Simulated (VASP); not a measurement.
# CrSiS (P-6m2) in VASP: further runs, part 2 of 3

VASP 6.6.1. Earlier steps stand in the parts before.

### 3 Relaxation of cell and atoms, PBE, collinear spin, ferromagnetic start

This run uses another cell than the first one, of 20.82 Å³/atom.

File INCAR:

```
PREC = Accurate
ENCUT = 500
EDIFF = 1E-7
ISMEAR = 0
SIGMA = 0.15
LREAL = F
LASPH = T
NELM = 200
ALGO = Normal
ISIF = 3
LWAVE = F
LCHARG = F
ISPIN = 2
MAGMOM = 3 0 0
LORBIT = 11
LMAXMIX = 4
GGA = PE
IBRION = 2
NSW = 36
EDIFFG = -0.08
GGA_COMPAT = F
NELMIN = 4
```

File KPOINTS:

```
Automatic mesh
0
Gamma
  4 4 3
```

File POSCAR:

```
CrSiS
1.0
    3.9030299600      0.0000000000      0.0000000000
   -1.9515149800      3.3801231000      0.0000000000
    0.0000000000      0.0000000000      4.7350264800
Cr Si S
1 1 1
Direct
    0.3333333300      0.6666666700      0.5000000000
    0.0000000000      0.0000000000      0.0000000000
    0.6666666700      0.3333333300      0.5000000000
```

Potentials or basis: VASP PAW PBE potentials, release 64 (Cr_pv, Si, S).

On the command line:

```bash
$ cat potpaw_PBE.64/Cr_pv/POTCAR potpaw_PBE.64/Si/POTCAR potpaw_PBE.64/S/POTCAR > POTCAR
$ mpirun -np 1 vasp_std > vasp.out
```

OUTCAR:

```text
PREC = Accurate
   ENCUT = 500
   EDIFF = 1E-7
   ISMEAR = 0
   LREAL = F
   LASPH = T
   NELM = 200
   ISIF = 3
   ISPIN = 2
   LORBIT = 11
   GGA = PE
   IBRION = 2
   NSW = 36
   EDIFFG = -0.08
   NELMIN = 4

 ion  position               nearest neighbor table
   1  0.333  0.667  0.500-   3 2.25   3 2.25   3 2.25
   2  0.000  0.000  0.000-
   3  0.667  0.333  0.500-   1 2.25   1 2.25   1 2.25

  LATTYP: Found a hexagonal cell.
 ALAT       =     3.9030299600
 C/A-ratio  =     1.2131668290

  Lattice vectors:

 A1 = (   3.9030299600,   0.0000000000,   0.0000000000)
 A2 = (  -1.9515149800,   3.3801231000,   0.0000000000)
 A3 = (   0.0000000000,   0.0000000000,   4.7350264800)

Analysis of symmetry for initial positions (statically):
=====================================================================
 Subroutine PRICEL returns:
 Original cell was already a primitive cell.

 Routine SETGRP: Setting up the symmetry group for a
 hexagonal supercell.

 Subroutine GETGRP returns: Found 12 space group operations
 (whereof 12 operations were pure point group operations)
 out of a pool of 24 trial point group operations.

The static configuration has the point symmetry D_3h.

Analysis of symmetry for dynamics (positions and initial velocities):
=====================================================================
 Subroutine PRICEL returns:
 Original cell was already a primitive cell.

 Routine SETGRP: Setting up the symmetry group for a
 hexagonal supercell.

 Subroutine GETGRP returns: Found 12 space group operations
 (whereof 12 operations were pure point group operations)
 out of a pool of 24 trial point group operations.

The dynamic configuration has the point symmetry D_3h.

Analysis of structural, dynamic, and magnetic symmetry:
=====================================================================
 Subroutine PRICEL returns:
 Original cell was already a primitive cell.

 Routine SETGRP: Setting up the symmetry group for a
 hexagonal supercell.

 Subroutine GETGRP returns: Found 12 space group operations
 (whereof 12 operations were pure point group operations)
 out of a pool of 24 trial point group operations.

The overall configuration has the point symmetry D_3h.

 Subroutine INISYM returns: Found 12 space group operations
 (whereof 12 operations are pure point group operations),
 and found     1 'primitive' translations

----------------------------------------------------------------------------------------

                                     Primitive cell

  volume of cell :      62.4679

  direct lattice vectors                    reciprocal lattice vectors
     3.903029960  0.000000000  0.000000000     0.256211203  0.147923607  0.000000000
    -1.951514980  3.380123100  0.000000000     0.000000000  0.295847213  0.000000000
     0.000000000  0.000000000  4.735026480     0.000000000  0.000000000  0.211192061

  length of vectors
     3.903029960  3.903029963  4.735026480     0.295847214  0.295847213  0.211192061

  position of ions in fractional coordinates (direct lattice)
     0.333333330  0.666666670  0.500000000
     0.000000000  0.000000000  0.000000000
     0.666666670  0.333333330  0.500000000

[... 29 lines left out ...]

 Found      8 irreducible k-points:

 Following reciprocal coordinates:
            Coordinates               Weight
  0.000000  0.000000  0.000000      1.000000
  0.250000 -0.000000  0.000000      6.000000
  0.500000 -0.000000  0.000000      3.000000
  0.250000  0.250000  0.000000      6.000000
  0.000000  0.000000  0.333333      2.000000
  0.250000 -0.000000  0.333333     12.000000
  0.500000 -0.000000  0.333333      6.000000
  0.250000  0.250000  0.333333     12.000000
   k-points           NKPTS =      8   k-points in BZ     NKDIM =      8   number of bands    NBANDS=     17
   number of dos      NEDOS =    301   number of ions     NIONS =      3
   total plane-waves  NPLWV =  28224
   dimension x,y,z NGX =    28 NGY =   28 NGZ =   36
   dimension x,y,z NGXF=    56 NGYF=   56 NGZF=   72
   ions per type =               1   1   1
   NGX,Y,Z   is equivalent  to a cutoff of  11.93, 11.93, 12.64 a.u.
   NGXF,Y,Z  is equivalent  to a cutoff of  23.85, 23.85, 25.28 a.u.
 SYSTEM =  unknown system
   PREC   = accura    normal or accurate (medium, high low for compatibility)
   ISTART =      0    job   : 0-new  1-cont  2-samecut
   ICHARG =      2    charge: 1-file 2-atom 10-const
   ISPIN  =      2    spin polarized calculation?
   LNONCOLLINEAR =      F non collinear calculations
   LSORBIT =      F    spin-orbit coupling
   LASPH  =      T    aspherical Exc in radial PAW
   ENCUT  =  500.0 eV  36.75 Ry    6.06 a.u.   7.12  7.12  8.63*2*pi/ulx,y,z
   NELM   =    200;   NELMIN=  4; NELMDL= -5     # of ELM steps
   EDIFF  = 0.1E-06   stopping-criterion for ELM
   LREAL  =      F    real-space projection
   EDIFFG = -.8E-01   stopping-criterion for IOM
   NSW    =     36    number of steps for IOM
   IBRION =      2    ionic relax: 0-MD 1-quasi-New 2-CG
   NFREE  =      1    steps in history (QN), initial steepest desc. (CG)
   ISIF   =      3    stress and relaxation
   ISYM   =      2    0-nonsym 1-usesym 2-fastsym
   POTIM  = 0.5000    time-step for ionic-motion
   TEBEG  =    0.0;   TEEND  =   0.0 temperature during run
   PSTRESS=    0.0 pullay stress
   NELECT =      22.0000    total number of electrons
   NUPDOWN=      -1.0000    fix difference up-down
   EMIN   =  10.00;   EMAX   =-10.00  energy-range for DOS
   EFERMI =   0.00;   METHOD = LEGACY
   ISMEAR =     0;   SIGMA  =   0.15  broadening in eV -4-tet -1-fermi 0-gaus
   EFERMI_NEDOS =   21; number of points for ismear=-14 and -15
   IALGO  =     38    algorithm
   IMIX   =      4    mixing-type and parameters
     AMIX     =   0.40;   BMIX     =  1.00
     AMIX_MAG =   1.60;   BMIX_MAG =  1.00
  volume/ion in A,a.u.               =      20.82       140.52
  Fermi-wavevector in a.u.,A,eV,Ry     =   1.156104  2.184719 18.185217  1.336576
  Thomas-Fermi vector in A             =   2.292727
   LORBIT       =     11    0 simple, 1 ext, 2 COOP (PROOUT), +10 PAW based schemes
   GGA     = PE    functional components
   LHFCALC =     F    Hartree Fock is set to
   AEXX    =    0.0000 exact exchange contribution
   IVDW    =     0    specifies the selected vdW correction
   LEPSILON=     F    determine dielectric tensor
   LRPA    =     F    only Hartree local field effects (RPA)
 conjugate gradient relaxation of ions
 spin polarized calculation
 Gauss-broadening in eV      SIGMA  =   0.15
  energy-cutoff  :      500.00
  volume of cell :       62.47
 maximum number of plane-waves:      1604
   NGX = 15   NGY = 15   NGZ = 17

--------------------------------------- Ionic step        1  -------------------------------------------

 number of electron      22.0000010 magnetization       2.8998920

 Free energy of the ion-electron system (eV)
  ---------------------------------------------------
  ext. energy  EPLUGINS =         0.00000000
  ---------------------------------------------------
  free energy    TOTEN  =       -17.46316497 eV

  energy without entropy =      -17.44126427  energy(sigma->0) =      -17.45221462

 E-fermi :   5.3409     XC(G=0):  -9.8103

 val. band max:        5.3321772842   @ k =   0.2500   0.2500   0.0000
 cond. band min:       5.3489132068   @ k =   0.5000  -0.0000   0.3333
 fundamental gap:      0.0167359226
 Fermi energy:         5.3408519182
[... 427 lines left out ...]
  FREE ENERGIE OF THE ION-ELECTRON SYSTEM (eV)
  ---------------------------------------------------
  free  energy   TOTEN  =       -17.7651451731 eV

  energy  without entropy=      -17.7315315716  energy(sigma->0) =      -17.74833837

[... ionic steps 4 to 9 ...]

--------------------------------------- Ionic step       10  -------------------------------------------

 number of electron      22.0000003 magnetization      -0.0000228

------------------------ aborting loop because EDIFF is reached ----------------------------------------
[... 401 lines left out ...]
--------------------------------------- Ionic step       12  -------------------------------------------

 number of electron      21.9999998 magnetization      -0.0007407

 Free energy of the ion-electron system (eV)
  ---------------------------------------------------
  ext. energy  EPLUGINS =         0.00000000
  ---------------------------------------------------
  free energy    TOTEN  =       -18.40591673 eV

  energy without entropy =      -18.35863948  energy(sigma->0) =      -18.38227811

 E-fermi :  10.2104     XC(G=0): -12.0616

 val. band max:       10.1994831465   @ k =   0.5000  -0.0000   0.0000
 cond. band min:      10.2729598577   @ k =   0.2500  -0.0000   0.0000
 fundamental gap:      0.0734767112
 Fermi energy:        10.2104250870
[... 353 lines left out ...]
  FREE ENERGIE OF THE ION-ELECTRON SYSTEM (eV)
  ---------------------------------------------------
  free  energy   TOTEN  =       -18.4059167309 eV

  energy  without entropy=      -18.3586394804  energy(sigma->0) =      -18.38227811

 reached required accuracy - stopping structural energy minimisation

 total charge

# of ion       s       p       d       tot
------------------------------------------
    1        0.314   6.321   4.282  10.917
    2        0.838   0.695   0.000   1.533
    3        1.346   2.315   0.000   3.662
--------------------------------------------------
tot          2.499   9.332   4.282  16.112

 magnetization (x)

# of ion       s       p       d       tot
------------------------------------------
    1       -0.000  -0.000  -0.001  -0.001
    2       -0.000   0.000   0.000   0.000
    3        0.000   0.000   0.000   0.000
--------------------------------------------------
tot         -0.000   0.000  -0.001  -0.001
```

Wall time 4.2 min (1 thread of Intel Xeon (Emerald Rapids), shared host); peak memory 0.21 GiB.

What came out:

```yaml
Free_energy: -18.4059 eV
Relaxed_volume: 13.32 Å³/atom
Relaxed_cell: a = 3.942 Å, b = 3.942 Å, c = 2.969 Å, α = 90.00°, β = 90.00°, γ = 120.00°
Space_group_after_relaxing_to_0.1_Å: P-6m2 (No. 187)
Energy_gained_by_relaxing: 314.3 meV/atom
Ionic_steps: 12
Pressure_after_relaxing: 0.0 GPa
Band_gap_on_the_k_mesh: zero (filled and empty bands overlap)
Net_moment: 0.00 μB per cell
Valence_electrons_inside_the_program's_atomic_spheres: Cr 10.92; Si 1.53; S 3.66
```

Step by step:
```tsv
step	energy change (eV)	largest force (eV/Å)	pressure (GPa)	volume (Å³)
1	0.0000	0.0000	-5.16	62.47
2	-0.2207	0.0000	-1.71	56.57
3	-0.3020	0.0000	1.40	52.79
4	-0.2525	0.0000	3.50	45.66
5	-0.4908	0.0000	1.00	44.28
6	-0.7699	0.0000	0.47	42.39
7	-0.9016	0.0000	6.22	37.98
8	-0.9261	0.0000	3.77	39.27
9	-0.9273	0.0000	4.24	38.97
10	-0.9263	0.0000	4.55	38.78
11	-0.9306	0.0000	-3.53	41.03
12	-0.9428	0.0000	0.00	39.96
```

Final structure:
```cif
data_structure
_symmetry_space_group_name_H-M 'P 1'
_symmetry_Int_Tables_number 1
_cell_length_a 3.9423
_cell_length_b 3.9423
_cell_length_c 2.9692
_cell_angle_alpha 90.000
_cell_angle_beta 90.000
_cell_angle_gamma 120.000
_cell_volume 39.96
loop_
_atom_site_label
_atom_site_type_symbol
_atom_site_fract_x
_atom_site_fract_y
_atom_site_fract_z
_atom_site_occupancy
Cr1 Cr 0.33333 0.66667 0.50000 1
Si1 Si 0.00000 0.00000 0.00000 1
S1 S 0.66667 0.33333 0.50000 1
```

Caveat: the k points lie up to 0.71 Å⁻¹ apart in the final cell; the volume moved by over 15 % at a fixed basis, so the end points are rough; the moments typed at the start vanished in this run. With open d or f shells a metallic result of PBE can be an artefact of self-interaction; +U or a hybrid may open a gap.

### 4 Relaxation of cell and atoms, PBE, collinear spin, ferromagnetic start

This run uses another cell than the first one, of 16.25 Å³/atom.

File INCAR:

```
  PREC = Accurate
  ENCUT = 500
  EDIFF = 1E-7
  ISMEAR = 0
  SIGMA = 0.15
  LREAL = False
  LASPH = True
  NELM = 200
  ALGO = Normal
  ISIF = 3
  LWAVE = False
  LCHARG = False
  ISPIN = 2
  MAGMOM = 3 0 0
  LORBIT = 11
  LMAXMIX = 4
  GGA = PE
  IBRION = 2
  NSW = 36
  EDIFFG = -0.08
  GGA_COMPAT = False
  NELMIN = 4
```

File KPOINTS:

```
Automatic mesh
0
Gamma
  5 5 2
```

File POSCAR:

```
CrSiS
1.0
    2.9165303200      0.0000000000      0.0000000000
   -1.4582651600      2.5257893500      0.0000000000
    0.0000000000      0.0000000000      6.6192933700
Cr Si S
1 1 1
Direct
    0.6666666700      0.3333333300      0.5000000000
    0.0000000000      0.0000000000      0.0000000000
    0.6666666700      0.3333333300      0.0000000000
```

Potentials or basis: VASP PAW PBE potentials, release 64 (Cr_pv, Si, S).

On the command line:

```bash
$ cat potpaw_PBE.64/Cr_pv/POTCAR potpaw_PBE.64/Si/POTCAR potpaw_PBE.64/S/POTCAR > POTCAR
$ mpirun -np 1 vasp_std > vasp.out
```

OUTCAR:

```text
PREC = Accurate
   ENCUT = 500
   EDIFF = 1E-7
   ISMEAR = 0
   LREAL = False
   LASPH = True
   NELM = 200
   ISIF = 3
   ISPIN = 2
   LORBIT = 11
   GGA = PE
   IBRION = 2
   NSW = 36
   EDIFFG = -0.08
   NELMIN = 4

 ion  position               nearest neighbor table
   1  0.667  0.333  0.500-
   2  0.000  0.000  0.000-   3 1.68   3 1.68   3 1.68
   3  0.667  0.333  0.000-   2 1.68   2 1.68   2 1.68

  LATTYP: Found a hexagonal cell.
 ALAT       =     2.9165303200
 C/A-ratio  =     2.2695781095

  Lattice vectors:

 A1 = (   2.9165303200,   0.0000000000,   0.0000000000)
 A2 = (  -1.4582651600,   2.5257893500,   0.0000000000)
 A3 = (   0.0000000000,   0.0000000000,   6.6192933700)

Analysis of symmetry for initial positions (statically):
=====================================================================
 Subroutine PRICEL returns:
 Original cell was already a primitive cell.

 Routine SETGRP: Setting up the symmetry group for a
 hexagonal supercell.
[... 175 lines left out ...]
  Direction    XX          YY          ZZ          XY          YZ          ZX
  --------------------------------------------------------------------------------------
  -------------------------------------------------------------------------------------
  Total       47.9996944     47.9996945     -1.2790778      0.0000000     -0.0000000     -0.0000000
  in kB     1577.1529100   1577.1529125    -42.0273760      0.0000000     -0.0000000     -0.0000000
  external PRESSURE =    1037.4261488 kB  Pullay stress =       0.0000000 kB
[... 1319 lines left out ...]
      4      -9.4521      1.00000
      5      -4.0776      1.00000
      6      -1.4946      1.00000
[... 9 lines left out ...]
     16       8.4598      0.00000
     17      10.0119      0.00000

[... ionic steps 4 to 13 ...]

--------------------------------------- Ionic step       14  -------------------------------------------

 number of electron      22.0000017 magnetization       4.2566000

------------------------ aborting loop because EDIFF is reached ----------------------------------------
[... 69 lines left out ...]
--------------------------------------- Ionic step       16  -------------------------------------------

 number of electron      22.0000026 magnetization       4.2699214

 Free energy of the ion-electron system (eV)
  ---------------------------------------------------
  ext. energy  EPLUGINS =         0.00000000
  ---------------------------------------------------
  free energy    TOTEN  =       -16.59359171 eV

  energy without entropy =      -16.57333517  energy(sigma->0) =      -16.58346344

 E-fermi :   4.8615     XC(G=0):  -9.0366

 val. band max:        4.7833647524   @ k =   0.2000   0.0000   0.0000
 cond. band min:       4.8906357984   @ k =   0.4000   0.2000   0.5000
 fundamental gap:      0.1072710460
 Fermi energy:         4.8615105618
[... 433 lines left out ...]
  FREE ENERGIE OF THE ION-ELECTRON SYSTEM (eV)
  ---------------------------------------------------
  free  energy   TOTEN  =       -16.5935917106 eV

  energy  without entropy=      -16.5733351650  energy(sigma->0) =      -16.58346344

 reached required accuracy - stopping structural energy minimisation

 total charge

# of ion       s       p       d       tot
------------------------------------------
    1        0.187   6.127   4.235  10.549
    2        0.928   0.618   0.000   1.546
    3        1.367   2.367   0.000   3.734
--------------------------------------------------
tot          2.482   9.112   4.235  15.829

 magnetization (x)

# of ion       s       p       d       tot
------------------------------------------
    1        0.076   0.025   3.745   3.846
    2        0.014  -0.054   0.000  -0.040
    3       -0.002  -0.050   0.000  -0.052
--------------------------------------------------
tot          0.088  -0.080   3.745   3.753
```

OSZICAR:

```text
N       E                     dE             d eps       ncg     rms          rms(c)
DAV:   1     0.186101527706E+03    0.18610E+03   -0.11446E+04   680   0.118E+03
DAV:   2     0.278782300627E+01   -0.18331E+03   -0.17876E+03   754   0.329E+02
[... 399 lines left out ...]
DAV:   6    -0.165935897018E+02    0.13162E-04   -0.16764E-04   946   0.756E-02    0.340E-02
DAV:   7    -0.165935901050E+02   -0.40316E-06   -0.28111E-05   781   0.428E-02    0.176E-02
DAV:   8    -0.165935915601E+02   -0.14551E-05   -0.25451E-06   762   0.115E-02    0.730E-03
DAV:   9    -0.165935920038E+02   -0.44373E-06   -0.15497E-06   838   0.903E-03    0.236E-03
DAV:  10    -0.165935917947E+02    0.20910E-06   -0.56678E-08   385   0.179E-03    0.114E-03
DAV:  11    -0.165935917106E+02    0.84082E-07   -0.20208E-08   359   0.772E-04
  16 F= -.16593592E+02 E0= -.16583463E+02  d E =-.326926E-02  mag=     4.2699
```

Wall time 8.2 min (1 thread of Intel Xeon 8481C, shared host); peak memory 0.2 GiB.

What came out:

```yaml
Free_energy: -16.5936 eV
Relaxed_volume: 23.33 Å³/atom
Relaxed_cell: a = 4.154 Å, b = 4.154 Å, c = 4.683 Å, α = 90.00°, β = 90.00°, γ = 120.00°
Space_group_after_relaxing_to_0.1_Å: P-6m2 (No. 187)
Pressure_after_relaxing: 0.0 GPa
Net_moment: 4.27 μB per cell
Site_moments: Cr +3.85; Si -0.04; S -0.05 μB
Valence_electrons_inside_the_program's_atomic_spheres: Cr 10.55; Si 1.55; S 3.73
```

Stress tensor (GPa, compression positive):
```
-0.08  0.00  0.00
 0.00 -0.08  0.00
 0.00  0.00  0.04
```

Final structure:
```
CELL_PARAMETERS angstrom
4.15420 0.00000 0.00000
-2.07710 3.59764 0.00000
0.00000 0.00000 4.68316
ATOMIC_POSITIONS crystal
Cr 0.66667 0.33333 0.50000
Si 0.00000 0.00000 0.00000
S 0.66667 0.33333 0.00000
```

Caveat: the k points lie up to 0.67 Å⁻¹ apart in the final cell; the volume moved by over 15 % at a fixed basis, so the end points are rough; a cell with one magnetic atom can't hold antiferromagnetic order, which such compounds often take. With open d or f shells a metallic result of PBE can be an artefact of self-interaction; +U or a hybrid may open a gap.

(Continued in part 3 of 3.)

The gap in the log of VASP goes by the Fermi energy; the results here count the filled bands.